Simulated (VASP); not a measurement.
# CsH (P1) in VASP: single point with PBE

Aim: the single point of CsH with PBE.

All numbers are computed with VASP 6.6.1; they aren't measurements. Logs are shortened: lines on timing, memory, paths and dates and some standing lists are left out, and cuts for length are marked.

## (1) The cell of the first run

The typed cell holds 4 atoms: a = 5.339 Å, b = 5.339 Å, c = 6.352 Å, α = 90.00°, β = 90.00°, γ = 120.00°.

## (2) Single point, PBE

Input file INCAR:

```
SYSTEM = CsH
PREC = Accurate
ENCUT = 520
EDIFF = 1E-6
ISMEAR = -1
SIGMA = 0.146
LREAL = .False.
LASPH = .True.
NELM = 100
ALGO = Normal
ISIF = 2
LWAVE = .False.
LCHARG = .True.
GGA = PE
LELF = .True.
LVHAR = .True.
NBANDS = 18
```

Input file KPOINTS:

```
Automatic mesh
0
Gamma
  6 6 2
  0 0 0
```

Input file POSCAR:

```
CsH
1.0
    5.3394202767     -0.0000000001      0.0000000000
   -2.6697101383      4.6240736011      0.0000000000
    0.0000000000      0.0000000000      6.3516047824
Cs H
2 2
Direct
    0.3431538118      0.6726484629     -0.0619791397
    0.6575266043      0.3291491726      0.4379882085
    0.2905124826      0.5442850216      0.3417451297
    0.6197784039      0.2186894257      0.9003535635
```

Potentials or basis: VASP PAW PBE potentials, release 64 (Cs_sv, H).

Command:

```bash
> cat potpaw_PBE.64/Cs_sv/POTCAR potpaw_PBE.64/H/POTCAR > POTCAR
> mpirun -np 1 vasp_std > vasp.out
```

OUTCAR:

```text
SYSTEM = CsH
   PREC = Accurate
   ENCUT = 520
   EDIFF = 1E-6
   ISMEAR = -1
   LREAL = .False.
   LASPH = .True.
   NELM = 100
   ISIF = 2
   GGA = PE

 ion  position               nearest neighbor table
   1  0.343  0.673  0.938-
   2  0.658  0.329  0.438-
   3  0.291  0.544  0.342-
   4  0.620  0.219  0.900-

  LATTYP: Found a hexagonal cell.
 ALAT       =     5.3394202767
 C/A-ratio  =     1.1895682402

  Lattice vectors:

 A1 = (   5.3394202767,  -0.0000000001,   0.0000000000)
 A2 = (  -2.6697101383,   4.6240736011,   0.0000000000)
 A3 = (   0.0000000000,   0.0000000000,   6.3516047824)

Analysis of symmetry for initial positions (statically):
=====================================================================
 Subroutine PRICEL returns:
 Original cell was already a primitive cell.

 Routine SETGRP: Setting up the symmetry group for a
 hexagonal supercell.

 Subroutine GETGRP returns: Found  1 space group operations
 (whereof  1 operations were pure point group operations)
 out of a pool of 24 trial point group operations.

The static configuration has the point symmetry C_1 .

Analysis of symmetry for dynamics (positions and initial velocities):
=====================================================================
 Subroutine PRICEL returns:
 Original cell was already a primitive cell.

 Routine SETGRP: Setting up the symmetry group for a
 hexagonal supercell.

 Subroutine GETGRP returns: Found  1 space group operations
 (whereof  1 operations were pure point group operations)
 out of a pool of 24 trial point group operations.

The dynamic configuration has the point symmetry C_1 .

 Subroutine INISYM returns: Found  1 space group operations
 (whereof  1 operations are pure point group operations),
 and found     1 'primitive' translations

----------------------------------------------------------------------------------------

                                     Primitive cell

  volume of cell :     156.8203

  direct lattice vectors                    reciprocal lattice vectors
     5.339420277 -0.000000000  0.000000000     0.187286250  0.108129767  0.000000000
    -2.669710138  4.624073601  0.000000000     0.000000000  0.216259534  0.000000000
     0.000000000  0.000000000  6.351604782     0.000000000  0.000000000  0.157440526

  length of vectors
     5.339420277  5.339420277  6.351604782     0.216259534  0.216259534  0.157440526

  position of ions in fractional coordinates (direct lattice)
     0.343153812  0.672648463  0.938020860
     0.657526604  0.329149173  0.437988209
     0.290512483  0.544285022  0.341745130
     0.619778404  0.218689426  0.900353563

  ion indices of the primitive-cell ions
   primitive index   ion index
                 1           1
                 2           2
                 3           3
                 4           4

----------------------------------------------------------------------------------------

 KPOINTS: Automatic mesh

Automatic generation of k-mesh.
 Grid dimensions read from file:
 generate k-points for:    6    6    2

 Generating k-lattice:

  Cartesian coordinates                     Fractional coordinates (reciprocal lattice)
     0.031214375  0.018021628  0.000000000     0.166666667  0.000000000  0.000000000
     0.000000000  0.036043256  0.000000000     0.000000000  0.166666667  0.000000000
     0.000000000  0.000000000  0.078720263     0.000000000  0.000000000  0.500000000

  Length of vectors
     0.036043256  0.036043256  0.078720263

  Shift w.r.t. Gamma in fractional coordinates (k-lattice)
     0.000000000  0.000000000  0.000000000

 Subroutine IBZKPT returns following result:
 ===========================================

 Found     40 irreducible k-points:

 Following reciprocal coordinates:
            Coordinates               Weight
  0.000000  0.000000  0.000000      1.000000
  0.166667  0.000000  0.000000      2.000000
 -0.000000  0.166667  0.000000      2.000000
 -0.166667  0.166667  0.000000      2.000000
  0.333333 -0.000000  0.000000      2.000000
  0.000000  0.333333  0.000000      2.000000
[... 16 lines left out ...]
 -0.000000  0.166667  0.500000      2.000000
 -0.166667  0.166667  0.500000      2.000000
 [... further k-points ...]
   k-points           NKPTS =     40   k-points in BZ     NKDIM =     40   number of bands    NBANDS=     18
   number of dos      NEDOS =    301   number of ions     NIONS =      4
   total plane-waves  NPLWV =  76800
   dimension x,y,z NGX =    40 NGY =   40 NGZ =   48
   dimension x,y,z NGXF=    80 NGYF=   80 NGZF=   96
   ions per type =               2   2
   NGX,Y,Z   is equivalent  to a cutoff of  12.45, 12.45, 12.56 a.u.
   NGXF,Y,Z  is equivalent  to a cutoff of  24.91, 24.91, 25.13 a.u.
 SYSTEM =  CsH
   PREC   = accura    normal or accurate (medium, high low for compatibility)
   ISTART =      0    job   : 0-new  1-cont  2-samecut
   ICHARG =      2    charge: 1-file 2-atom 10-const
   ISPIN  =      1    spin polarized calculation?
   LNONCOLLINEAR =      F non collinear calculations
   LSORBIT =      F    spin-orbit coupling
   LASPH  =      T    aspherical Exc in radial PAW
   ENCUT  =  520.0 eV  38.22 Ry    6.18 a.u.   9.93  9.93 11.81*2*pi/ulx,y,z
   NELM   =    100;   NELMIN=  2; NELMDL= -5     # of ELM steps
   EDIFF  = 0.1E-05   stopping-criterion for ELM
   LREAL  =      F    real-space projection
   EDIFFG = 0.1E-04   stopping-criterion for IOM
   NSW    =      0    number of steps for IOM
   IBRION =     -1    ionic relax: 0-MD 1-quasi-New 2-CG
   NFREE  =      0    steps in history (QN), initial steepest desc. (CG)
   ISIF   =      2    stress and relaxation
   ISYM   =      2    0-nonsym 1-usesym 2-fastsym
   POTIM  = 0.5000    time-step for ionic-motion
   TEBEG  =    0.0;   TEEND  =   0.0 temperature during run
   PSTRESS=    0.0 pullay stress
   NELECT =      20.0000    total number of electrons
   NUPDOWN=      -1.0000    fix difference up-down
   EMIN   =  10.00;   EMAX   =-10.00  energy-range for DOS
   EFERMI =   0.00;   METHOD = LEGACY
   ISMEAR =    -1;   SIGMA  =   0.15  broadening in eV -4-tet -1-fermi 0-gaus
   EFERMI_NEDOS =   21; number of points for ismear=-14 and -15
   IALGO  =     38    algorithm
   IMIX   =      4    mixing-type and parameters
     AMIX     =   0.40;   BMIX     =  1.00
     AMIX_MAG =   1.60;   BMIX_MAG =  1.00
  volume/ion in A,a.u.               =      39.21       264.57
  Fermi-wavevector in a.u.,A,eV,Ry     =   0.824045  1.557219  9.239030  0.679050
  Thomas-Fermi vector in A             =   1.935661
   LORBIT       =      0    0 simple, 1 ext, 2 COOP (PROOUT), +10 PAW based schemes
   GGA     = PE    functional components
   LHFCALC =     F    Hartree Fock is set to
   AEXX    =    0.0000 exact exchange contribution
   IVDW    =     0    specifies the selected vdW correction
   LEPSILON=     F    determine dielectric tensor
   LRPA    =     F    only Hartree local field effects (RPA)
 non-spin polarized calculation
  energy-cutoff  :      520.00
  volume of cell :      156.82
 maximum number of plane-waves:      4238
   NGX = 19   NGY = 19   NGZ = 23

 number of electron      19.9999998 magnetization

 Free energy of the ion-electron system (eV)
  ---------------------------------------------------
  ext. energy  EPLUGINS =         0.00000000
  ---------------------------------------------------
  free energy    TOTEN  =        -8.57759290 eV

  energy without entropy =       -8.57732421  energy(sigma->0) =       -8.57745856

 E-fermi :   0.8514     XC(G=0):  -6.3195

 val. band max:       -0.3801013336   @ k =   0.0000   0.5000   0.5000
 cond. band min:       2.1663480149   @ k =   0.5000   0.5000   0.5000
 fundamental gap:      2.5464493485
 Fermi energy:         0.8513529232

 k-point     1 :       0.0000    0.0000    0.0000
  band No.  band energies     occupation
      1     -21.9091      2.00000
      2     -21.6491      2.00000
      3      -8.9934      2.00000
      4      -8.8328      2.00000
      5      -8.6904      2.00000
      6      -8.4790      2.00000
[... 10 lines left out ...]
     17       4.7580      0.00000
     18       5.0995      0.00000

 k-point     2 :       0.1667    0.0000    0.0000
  band No.  band energies     occupation
      1     -21.9056      2.00000
      2     -21.6494      2.00000
      3      -8.9589      2.00000
      4      -8.8541      2.00000
      5      -8.7254      2.00000
      6      -8.5259      2.00000
[... 10 lines left out ...]
     17       4.9934      0.00000
     18       5.5797      0.00000

 k-point     3 :      -0.0000    0.1667    0.0000
  band No.  band energies     occupation
      1     -21.9055      2.00000
      2     -21.6496      2.00000
      3      -8.9550      2.00000
      4      -8.8659      2.00000
      5      -8.7148      2.00000
      6      -8.4733      2.00000
[... 10 lines left out ...]
     17       4.9181      0.00000
     18       5.5276      0.00000

 k-point     4 :      -0.1667    0.1667    0.0000
  band No.  band energies     occupation
      1     -21.9054      2.00000
      2     -21.6497      2.00000
      3      -8.9552      2.00000
      4      -8.8527      2.00000
      5      -8.7263      2.00000
      6      -8.5218      2.00000
[... 375 lines left out ...]
      4      -8.8386      2.00000
      5      -8.7337      2.00000
      6      -8.5343      2.00000
[... 10 lines left out ...]
     17       5.7213      0.00000
     18       6.1084      0.00000

 k-point    23 :      -0.0000    0.1667    0.5000
  band No.  band energies     occupation
      1     -21.8982      2.00000
      2     -21.6568      2.00000
      3      -8.9131      2.00000
      4      -8.8442      2.00000
      5      -8.6345      2.00000
      6      -8.5596      2.00000
[... 10 lines left out ...]
     17       5.4969      0.00000
     18       6.0948      0.00000

 k-point    24 :      -0.1667    0.1667    0.5000
  band No.  band energies     occupation
      1     -21.8981      2.00000
      2     -21.6569      2.00000
      3      -8.8739      2.00000
      4      -8.8421      2.00000
      5      -8.7452      2.00000
      6      -8.5273      2.00000
[... 10 lines left out ...]
     17       5.6293      0.00000
     18       6.0494      0.00000

 [... further k-points ...]

------------------------ aborting loop because EDIFF is reached ----------------------------------------

  FORCE on cell =-STRESS in cart. coord.  units (eV):
  Direction    XX          YY          ZZ          XY          YZ          ZX
  --------------------------------------------------------------------------------------
  -------------------------------------------------------------------------------------
  Total        0.3771820      1.3989944      1.5533419     -0.1527121     -0.5213413      0.1295470
  in kB        3.8535340     14.2930276     15.8699420     -1.5602050     -5.3263582      1.3235354
  external PRESSURE =      11.3388345 kB  Pullay stress =       0.0000000 kB

 VOLUME and BASIS-vectors are now :
 -----------------------------------------------------------------------------
  energy-cutoff  :      520.00
  volume of cell :      156.82
      direct lattice vectors                 reciprocal lattice vectors
     5.339420277 -0.000000000  0.000000000     0.187286250  0.108129767  0.000000000
    -2.669710138  4.624073601  0.000000000     0.000000000  0.216259534  0.000000000
     0.000000000  0.000000000  6.351604782     0.000000000  0.000000000  0.157440526

 POSITION                                       TOTAL-FORCE (eV/Angst)
 -----------------------------------------------------------------------------------
      0.03647      3.11038      5.95794        -0.016555     -0.750329     -0.399136
      2.63208      1.52201      2.78193         0.196167     -0.208287     -0.130886
      0.09808      2.51681      2.17063        -0.169394      0.166808      0.516072
      2.72542      1.01124      5.71869        -0.010218      0.791808      0.013950
 -----------------------------------------------------------------------------------
    total drift:                               -0.000069      0.000275      0.000285

  FREE ENERGIE OF THE ION-ELECTRON SYSTEM (eV)
  ---------------------------------------------------
  free  energy   TOTEN  =        -8.5775929010 eV

  energy  without entropy=       -8.5773242100  energy(sigma->0) =       -8.57745856
```

Run time: 3 min. Hardware: 1 thread of Intel Xeon 8259CL, shared host; peak memory 0.3 GiB.

What came out:

* Free energy: -8.5776 eV
* Pressure: 1.1 GPa
* Largest force: 0.850 eV/Å
* Band gap on the k mesh: 2.55 eV (least direct gap 2.61 eV)

Forces on the atoms (eV/Å):
```
Cs  -0.017 -0.750 -0.399
Cs   0.196 -0.208 -0.131
H   -0.169  0.167  0.516
H   -0.010  0.792  0.014
```

Stress tensor (GPa, compression positive):
```
 0.39 -0.16  0.13
-0.16  1.43 -0.53
 0.13 -0.53  1.59
```

Caveat: the k points lie up to 0.49 Å⁻¹ apart; the atoms stand as in a frame of molecular dynamics; spin-orbit coupling is left out, which moves the levels of the heavy elements.
